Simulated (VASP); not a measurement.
# BaF2 (Fm-3m) in VASP: equation of state with PBE

Aim: the equation of state of BaF2 with PBE.

Everything below comes from runs of VASP 6.6.1. Logs are shortened: lines on timing, memory, paths and dates and some standing lists are left out, and cuts for length are marked.

## Step 1: The cell of the first run

It takes space group Fm-3m (No. 225, cubic). Conventional cell: a = 6.200 Å, b = 6.200 Å, c = 6.200 Å, α = 90.00°, β = 90.00°, γ = 90.00°. Within 3.5 Å of Ba (site symmetry m-3m) lie 8 F at 2.68 Å. Within 3.5 Å of F (site symmetry -43m) lie 4 Ba at 2.68 Å and 6 F at 3.10 Å.

## Step 2: Equation of state, PBE

File POSCAR.step1:

```
BaF2
1.0
    0.0000000000      3.0041099885      3.0041099885
    3.0041099885      0.0000000000      3.0041099885
    3.0041099885      3.0041099885      0.0000000000
Ba F
1 2
Direct
    0.0000000000      0.0000000000      0.0000000000
    0.7500000000      0.7500000000      0.7500000000
    0.2500000000      0.2500000000      0.2500000000
```

File POSCAR.step2:

```
BaF2
1.0
    0.0000000000      3.0367659163      3.0367659163
    3.0367659163      0.0000000000      3.0367659163
    3.0367659163      3.0367659163      0.0000000000
Ba F
1 2
Direct
    0.0000000000      0.0000000000      0.0000000000
    0.7500000000      0.7500000000      0.7500000000
    0.2500000000      0.2500000000      0.2500000000
```

File POSCAR.step3:

```
BaF2
1.0
    0.0000000000      3.0687342226      3.0687342226
    3.0687342226      0.0000000000      3.0687342226
    3.0687342226      3.0687342226      0.0000000000
Ba F
1 2
Direct
    0.0000000000      0.0000000000      0.0000000000
    0.7500000000      0.7500000000      0.7500000000
    0.2500000000      0.2500000000      0.2500000000
```

File POSCAR.step4:

```
BaF2
1.0
    0.0000000000      3.1000500000      3.1000500000
    3.1000500000      0.0000000000      3.1000500000
    3.1000500000      3.1000500000      0.0000000000
Ba F
1 2
Direct
    0.0000000000      0.0000000000      0.0000000000
    0.7500000000      0.7500000000      0.7500000000
    0.2500000000      0.2500000000      0.2500000000
```

File POSCAR.step5:

```
BaF2
1.0
    0.0000000000      3.1307455606      3.1307455606
    3.1307455606      0.0000000000      3.1307455606
    3.1307455606      3.1307455606      0.0000000000
Ba F
1 2
Direct
    0.0000000000      0.0000000000      0.0000000000
    0.7500000000      0.7500000000      0.7500000000
    0.2500000000      0.2500000000      0.2500000000
```

File POSCAR.step6:

```
BaF2
1.0
    0.0000000000      3.1608507301      3.1608507301
    3.1608507301      0.0000000000      3.1608507301
    3.1608507301      3.1608507301      0.0000000000
Ba F
1 2
Direct
    0.0000000000      0.0000000000      0.0000000000
    0.7500000000      0.7500000000      0.7500000000
    0.2500000000      0.2500000000      0.2500000000
```

File POSCAR.step7:

```
BaF2
1.0
    0.0000000000      3.1903931035      3.1903931035
    3.1903931035      0.0000000000      3.1903931035
    3.1903931035      3.1903931035      0.0000000000
Ba F
1 2
Direct
    0.0000000000      0.0000000000      0.0000000000
    0.7500000000      0.7500000000      0.7500000000
    0.2500000000      0.2500000000      0.2500000000
```

File INCAR:

```
SYSTEM = BaF2
GGA = PE ; ISMEAR = 0
SIGMA = 0.03 ; LWAVE = .FALSE.
LCHARG = .FALSE. ; ISIF = 2
NSW = 0 ; ENCUT = 780
PREC = Accurate ; LASPH = .TRUE.
LREAL = .FALSE. ; ALGO = Normal
EDIFF = 1E-7 ; NELM = 120
GGA_COMPAT = .FALSE. ; EFERMI = MIDGAP
```

File KPOINTS:

```
k-points
0
Gamma
  6 6 6
```

Potentials or basis: VASP PAW PBE potentials, release 64 (Ba_sv_GW, F_GW).

Started as:

```bash
cat potpaw_PBE.64/Ba_sv_GW/POTCAR potpaw_PBE.64/F_GW/POTCAR > POTCAR
cp POSCAR.step1 POSCAR
mpirun -np 1 vasp_std > vasp.out
cp POSCAR.step2 POSCAR
mpirun -np 1 vasp_std > vasp.out
cp POSCAR.step3 POSCAR
mpirun -np 1 vasp_std > vasp.out
cp POSCAR.step4 POSCAR
mpirun -np 1 vasp_std > vasp.out
cp POSCAR.step5 POSCAR
mpirun -np 1 vasp_std > vasp.out
cp POSCAR.step6 POSCAR
mpirun -np 1 vasp_std > vasp.out
cp POSCAR.step7 POSCAR
mpirun -np 1 vasp_std > vasp.out
```

OUTCAR:

```text
SYSTEM = BaF2
   GGA = PE
   ISMEAR = 0
   ISIF = 2
   NSW = 0
   ENCUT = 780
   PREC = Accurate
   LASPH = .TRUE.
   LREAL = .FALSE.
   EDIFF = 1E-7
   NELM = 120
   EFERMI = MIDGAP

 Found     16 irreducible k-points:

 Following reciprocal coordinates:
            Coordinates               Weight
  0.000000  0.000000  0.000000      1.000000
  0.166667  0.000000  0.000000      8.000000
  0.333333  0.000000  0.000000      8.000000
  0.500000  0.000000  0.000000      4.000000
  0.166667  0.166667  0.000000      6.000000
  0.333333  0.166667  0.000000     24.000000
   k-points           NKPTS =     16   k-points in BZ     NKDIM =     16   number of bands    NBANDS=     16
   number of dos      NEDOS =    301   number of ions     NIONS =      3
   total plane-waves  NPLWV =  74088
   dimension x,y,z NGX =    42 NGY =   42 NGZ =   42
   dimension x,y,z NGXF=    84 NGYF=   84 NGZF=   84
   ions per type =               1   2
   NGX,Y,Z   is equivalent  to a cutoff of  15.48, 15.48, 15.48 a.u.
   NGXF,Y,Z  is equivalent  to a cutoff of  30.95, 30.95, 30.95 a.u.
 SYSTEM =  BaF2
   PREC   = accura    normal or accurate (medium, high low for compatibility)
   ISTART =      0    job   : 0-new  1-cont  2-samecut
   ICHARG =      2    charge: 1-file 2-atom 10-const
   ISPIN  =      1    spin polarized calculation?
   LNONCOLLINEAR =      F non collinear calculations
   LSORBIT =      F    spin-orbit coupling
   LASPH  =      T    aspherical Exc in radial PAW
   ENCUT  =  780.0 eV  57.33 Ry    7.57 a.u.  10.27 10.27 10.27*2*pi/ulx,y,z
   NELM   =    120;   NELMIN=  2; NELMDL=  0     # of ELM steps
   EDIFF  = 0.1E-06   stopping-criterion for ELM
   LREAL  =      F    real-space projection
   EDIFFG = 0.1E-05   stopping-criterion for IOM
   NSW    =      0    number of steps for IOM
   IBRION =     -1    ionic relax: 0-MD 1-quasi-New 2-CG
   NFREE  =      0    steps in history (QN), initial steepest desc. (CG)
   ISIF   =      2    stress and relaxation
   ISYM   =      2    0-nonsym 1-usesym 2-fastsym
   POTIM  = 0.5000    time-step for ionic-motion
   TEBEG  =    0.0;   TEEND  =   0.0 temperature during run

   SCALEE = 1.0000    scale energy and forces
   PSTRESS=    0.0 pullay stress
   NELECT =      24.0000    total number of electrons
   NUPDOWN=      -1.0000    fix difference up-down
   EMIN   =  10.00;   EMAX   =-10.00  energy-range for DOS
   EFERMI =   0.00;   METHOD = MIDGAP
   ISMEAR =     0;   SIGMA  =   0.03  broadening in eV -4-tet -1-fermi 0-gaus
   EFERMI_NEDOS =   21; number of points for ismear=-14 and -15
   IALGO  =     38    algorithm
   IMIX   =      4    mixing-type and parameters
     AMIX     =   0.40;   BMIX     =  1.00
     AMIX_MAG =   1.60;   BMIX_MAG =  1.00
  volume/ion in A,a.u.               =      21.65       146.10
  Fermi-wavevector in a.u.,A,eV,Ry     =   1.174783  2.220018 18.777611  1.380115
  Thomas-Fermi vector in A             =   2.311175
   LORBIT       =      0    0 simple, 1 ext, 2 COOP (PROOUT), +10 PAW based schemes
   GGA     = PE    functional components
   LHFCALC =     F    Hartree Fock is set to
   AEXX    =    0.0000 exact exchange contribution
   IVDW    =     0    specifies the selected vdW correction
   LEPSILON=     F    determine dielectric tensor
   LRPA    =     F    only Hartree local field effects (RPA)

   CSHIFT  =0.1000    complex shift for real part using Kramers Kronig

   OMEGAMAX=  -1.0    maximum frequency
 non-spin polarized calculation
 Gauss-broadening in eV      SIGMA  =   0.03
  energy-cutoff  :      780.00
  volume of cell :       64.95
 maximum number of plane-waves:      3250
 NGX is ok and might be reduce to    42
   NGX = 21   NGY = 21   NGZ = 21

 number of electron      24.0000005 magnetization

 Free energy of the ion-electron system (eV)
  ---------------------------------------------------
  ext. energy  EPLUGINS =         0.00000000
  ---------------------------------------------------
  free energy    TOTEN  =       -18.56931510 eV

  energy without entropy =      -18.56931510  energy(sigma->0) =      -18.56931510

 E-fermi :   2.6774     XC(G=0):  -8.4896

 val. band max:       -0.5453691652   @ k =  -0.1667   0.1667   0.0000
 cond. band min:       5.9001346533   @ k =   0.0000   0.0000   0.0000
 fundamental gap:      6.4455038185
 Fermi energy:         2.6773827441

 k-point     1 :       0.0000    0.0000    0.0000
  band No.  band energies     occupation
      1     -23.8068      2.00000
      2     -19.3728      2.00000
      3     -19.3477      2.00000
      4      -8.7356      2.00000
      5      -8.7356      2.00000
      6      -8.7356      2.00000
[... 8 lines left out ...]
     15       8.3862      0.00000
     16      10.2343      0.00000

 k-point     2 :       0.1667    0.0000    0.0000
  band No.  band energies     occupation
      1     -23.7761      2.00000
      2     -19.4110      2.00000
      3     -19.3663      2.00000
      4      -8.7704      2.00000
      5      -8.7642      2.00000
      6      -8.7642      2.00000
[... 8 lines left out ...]
     15       8.3574      0.00000
     16       9.9308      0.00000

 k-point     3 :       0.3333    0.0000    0.0000
  band No.  band energies     occupation
      1     -23.7127      2.00000
      2     -19.4892      2.00000
      3     -19.4042      2.00000
      4      -8.8329      2.00000
      5      -8.8199      2.00000
      6      -8.8199      2.00000
[... 8 lines left out ...]
     15       8.3398      0.00000
     16       9.3166      0.00000

 k-point     4 :       0.5000    0.0000    0.0000
  band No.  band energies     occupation
      1     -23.6799      2.00000
      2     -19.5300      2.00000
      3     -19.4227      2.00000
      4      -8.8609      2.00000
      5      -8.8470      2.00000
      6      -8.8470      2.00000
[... 8 lines left out ...]
     15       8.3477      0.00000
     16       8.7091      0.00000

 k-point     5 :       0.1667    0.1667    0.0000
  band No.  band energies     occupation
      1     -23.7658      2.00000
      2     -19.4249      2.00000
      3     -19.3712      2.00000
      4      -8.8076      2.00000
      5      -8.8076      2.00000
      6      -8.7140      2.00000
[... 8 lines left out ...]
     15       8.6220      0.00000
     16       9.6859      0.00000

 k-point     6 :       0.3333    0.1667    0.0000
  band No.  band energies     occupation
      1     -23.7130      2.00000
      2     -19.4846      2.00000
      3     -19.4078      2.00000
      4      -8.8725      2.00000
      5      -8.8699      2.00000
      6      -8.7317      2.00000
[... 8 lines left out ...]
     15       8.7277      0.00000
     16       9.2118      0.00000

 [... further k-points ...]

------------------------ aborting loop because EDIFF is reached ----------------------------------------

  FORCE on cell =-STRESS in cart. coord.  units (eV):
  Direction    XX          YY          ZZ          XY          YZ          ZX
  --------------------------------------------------------------------------------------
  -------------------------------------------------------------------------------------
  Total       -1.3230047     -1.3230047     -1.3230047      0.0000000      0.0000000      0.0000000
  in kB      -32.6369353    -32.6369353    -32.6369353      0.0000000      0.0000000      0.0000000
  external PRESSURE =     -32.6369353 kB  Pullay stress =       0.0000000 kB

 VOLUME and BASIS-vectors are now :
 -----------------------------------------------------------------------------
  energy-cutoff  :      780.00
  volume of cell :       64.95
      direct lattice vectors                 reciprocal lattice vectors
     0.000000000  3.190393103  3.190393103    -0.156720499  0.156720499  0.156720499
     3.190393103  0.000000000  3.190393103     0.156720499 -0.156720499  0.156720499
     3.190393103  3.190393103  0.000000000     0.156720499  0.156720499 -0.156720499

 POSITION                                       TOTAL-FORCE (eV/Angst)
 -----------------------------------------------------------------------------------
      0.00000      0.00000      0.00000        -0.000000     -0.000000     -0.000000
      4.78559      4.78559      4.78559         0.000000      0.000000      0.000000
      1.59520      1.59520      1.59520        -0.000000     -0.000000     -0.000000
 -----------------------------------------------------------------------------------
    total drift:                               -0.000000     -0.000000      0.000000

  FREE ENERGIE OF THE ION-ELECTRON SYSTEM (eV)
  ---------------------------------------------------
  free  energy   TOTEN  =       -18.5693151005 eV

  energy  without entropy=      -18.5693151005  energy(sigma->0) =      -18.56931510
```

OUTCAR.step1:

```text
SYSTEM = BaF2
   GGA = PE
   ISMEAR = 0
   ISIF = 2
[... 235 lines left out ...]
      0.00000      0.00000      0.00000        -0.000000      0.000000      0.000000
      4.50616      4.50616      4.50616        -0.000000     -0.000000     -0.000000
      1.50205      1.50205      1.50205         0.000000      0.000000      0.000000
 -----------------------------------------------------------------------------------
    total drift:                                0.000000     -0.000000      0.000000

  FREE ENERGIE OF THE ION-ELECTRON SYSTEM (eV)
  ---------------------------------------------------
  free  energy   TOTEN  =       -18.4509993702 eV

  energy  without entropy=      -18.4509993702  energy(sigma->0) =      -18.45099937
```

OUTCAR.step2:

```text
SYSTEM = BaF2
   GGA = PE
   ISMEAR = 0
   ISIF = 2
[... 235 lines left out ...]
      0.00000      0.00000      0.00000        -0.000000     -0.000000     -0.000000
      4.55515      4.55515      4.55515        -0.000000     -0.000000     -0.000000
      1.51838      1.51838      1.51838         0.000000      0.000000      0.000000
 -----------------------------------------------------------------------------------
    total drift:                                0.000000     -0.000000      0.000000

  FREE ENERGIE OF THE ION-ELECTRON SYSTEM (eV)
  ---------------------------------------------------
  free  energy   TOTEN  =       -18.5283479062 eV

  energy  without entropy=      -18.5283479062  energy(sigma->0) =      -18.52834791
```

It took 4.2 min on 1 thread of Intel Xeon Platinum 8259CL at 2.50GHz (Skylake/Cascade Lake), shared host; peak memory 0.27 GiB.

What came out:

| Item | Value |
| --- | --- |
| Equilibrium volume | 20.32 Å³/atom |
| Bulk modulus | 54 GPa |
| Pressure derivative of the bulk modulus | 4.8 |

Energy against volume, from the lowest point:
```
volume (Å³/atom)  energy (meV/atom)
          18.074              52.20
          18.670              26.42
          19.266              10.06
          19.862               1.69
          20.457               0.00
          21.053               3.98
          21.649              12.76
```

Caveat: spin-orbit coupling is left out, which moves the levels of the heavy elements. PBE usually gives volumes a little too large and moduli too small.
